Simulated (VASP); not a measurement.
MgO, 2 atoms in the cell. The cell holds a slab with vacuum, 2 atoms: a = 3.082 Å, b = 3.082 Å, c = 28.000 Å, α = 90.00°, β = 90.00°, γ = 120.00°. 

| Quantity | Value |
| --- | --- |
| Program | VASP 6.6.1 |
| Task | single point |
| Functional | LDA |
| Potentials or basis | VASP PAW LDA potentials, release 64 (Mg, O) |
| Cutoff | 520 eV |
| k mesh | 9 × 9 × 1 |
| Occupations | gaussian, width 0.02 eV |
| Spin | no spin polarisation |
| Dipole correction | yes |
| Further INCAR settings | ALGO = Normal; EDIFF = 1e-06; NBANDS = 11; NELMDL = -8 |

Potentials or basis: VASP PAW LDA potentials, release 64 (Mg, O).

Run with:

```bash
$ cat potpaw_LDA.64/Mg/POTCAR potpaw_LDA.64/O/POTCAR > POTCAR
$ mpirun -np 1 vasp_std > vasp.out
```

Hardware: 1 thread of Intel Xeon 8481C (shared host).

Question: Estimate the wall time of this run.

Answer: Wall time 31 s on 1 thread of Intel Xeon 8481C (shared host), peak memory 0.26 GiB. Counts: scf iterations 26, k points 12.
